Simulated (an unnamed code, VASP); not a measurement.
**Cd in VASP and in the unnamed code**

INCAR

```
ALGO     = Normal         # electronic algorithm
EDIFF    = 1E-8           # SCF threshold, eV
ENCUT    = 520            # plane-wave cutoff, eV
GGA      = PE             # functional
ISIF     = 2              # what is computed and relaxed
ISMEAR   = -1             # smearing method
LASPH    = True           # aspherical terms in the spheres
LCHARG   = False          # write CHGCAR
LEFG     = True         
LREAL    = False          # projectors in reciprocal space
LWAVE    = False          # write WAVECAR
NBANDS   = 19             # bands
NELM     = 100            # most SCF steps
PREC     = Accurate       # precision mode
SIGMA    = 0.05           # smearing width, eV
```

KPOINTS

```
k-points
0
Gamma
  14 14 7
```

POSCAR

```
Cd
1.0
    3.0372966056      0.0000000000      0.0000000000
   -1.5186483028      2.6303760192      0.0000000000
    0.0000000000      0.0000000000      5.7278279719
Cd
2
Direct
    0.3333333333      0.6666666667      0.2500000000
    0.6666666667      0.3333333333      0.7500000000
```

Input for the unnamed code:

```yaml
crystal:
  lattice:
    - [3.0372966056, 0.0, 0.0]
    - [-1.5186483028, 2.6303760192, 0.0]
    - [0.0, 0.0, 5.7278279719]
  atoms:
    - { symbol: Cd, position: [0.3333333333, 0.6666666667, 0.25] }
    - { symbol: Cd, position: [0.6666666667, 0.3333333333, 0.75] }
kpoints:
  mp_grid: { grid: [14, 14, 7] }
scf:
  occupations: { method: fermi_dirac, width: 0.05 }
hamiltonian:
  xc: pbe
  pseudopotentials: { kind: paw }
output:
  forces: true
  stress: true
  eigenvalues: true
  efg: { contact_densities: true }
```

Change from the starting cell: volume scaled by 1.06, PAW files.

Alike in both runs: task electric field gradients; functional PBE; k mesh 14 × 14 × 7; occupations fermi-dirac, width 0.05 eV; no spin polarisation.

|  | VASP | unnamed code |
| --- | --- | --- |
| version | VASP 6.6.1 | unnamed code |
| potentials or method | VASP PAW PBE potentials, release 64 (Cd) | PAW with the unnamed code's default frozen-core files, scalar-relativistic |
| plane-wave cutoff (eV) | 520 | 420 |
| valence electrons in the cell | 24 | 40 |

```tsv
	VASP	unnamed code	unnamed code less VASP
pressure (GPa)	0.2	0.0	-0.27
traceless stress, the component that is largest in VASP (GPa)	-0.17	-0.05	+0.121
size of Vzz on the site where it differs most (V/Å²)	72.7	68.4	-4.32
```

VASP's potentials hold 24 valence electrons a cell and the unnamed code's 40, so a difference there can come from the potentials and not from the codes.

Run times:

- unnamed code: 5.6 s of wall time on 1 thread of an Arm Neoverse V1, started by `dft run input.yaml --threads 1 --pin off --max-ram 3072MiB --backend cpu --events-out ev --progress --plain --runs-dir out`.

Each run was timed once on a host shared with other jobs, which can slow it. A time includes anything else that the run computed. The unnamed code was a development build. These times show the scale of the cost.
